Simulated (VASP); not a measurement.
Au: single point with PBEsol

The system is Au.

```
CELL_PARAMETERS angstrom
0.00000 2.04177 -2.04177
-2.04177 0.00000 2.04177
4.08355 4.08355 4.08355
ATOMIC_POSITIONS crystal
Au 0.00000 0.00000 0.00000
Au 0.33333 0.66667 0.33333
Au 0.66667 0.33333 0.66667
```

```
Program             : VASP 6.6.1
Task                : single point
Functional          : PBEsol
Potentials or basis : VASP PAW PBE potentials, release 64 (Au)
Cutoff              : 520 eV
k mesh              : 14 × 14 × 5
Occupations         : fermi-dirac, width 0.1 eV
Spin                : no spin polarisation
```

The pressure is -0.3 GPa and the band gap on the k mesh is zero (an odd number of electrons rules out a gap without spin polarisation).

Levels at points of the mesh, in eV from the Fermi level:
| k point | band 13 | band 14 | band 15 | band 16 | band 17 | band 18 | band 19 | band 20 | band 21 | band 22 |
| --- | --- | --- | --- | --- | --- | --- | --- | --- | --- | --- |
| (0.00, 0.00, 0.00) | -3.15 | -3.15 | -2.54 | -2.54 | -2.54 | -2.54 | 7.85 | 7.85 | 14.50 | 14.84 |
| (0.50, 0.00, 0.00) | -1.90 | -1.62 | -1.62 | 0.65 | 0.65 | 0.96 | 4.11 | 4.11 | 5.76 | 9.96 |

Wall time 93 s on 1 thread of Intel(R) Xeon(R) Platinum 8259CL CPU @ 2.50GHz (Skylake/Cascade Lake) (shared host), peak memory 0.24 GiB.

Caveat: the PAW data sets were made with another functional, which shifts forces and pressure a little; spin-orbit coupling is left out, which moves the levels of the heavy elements.
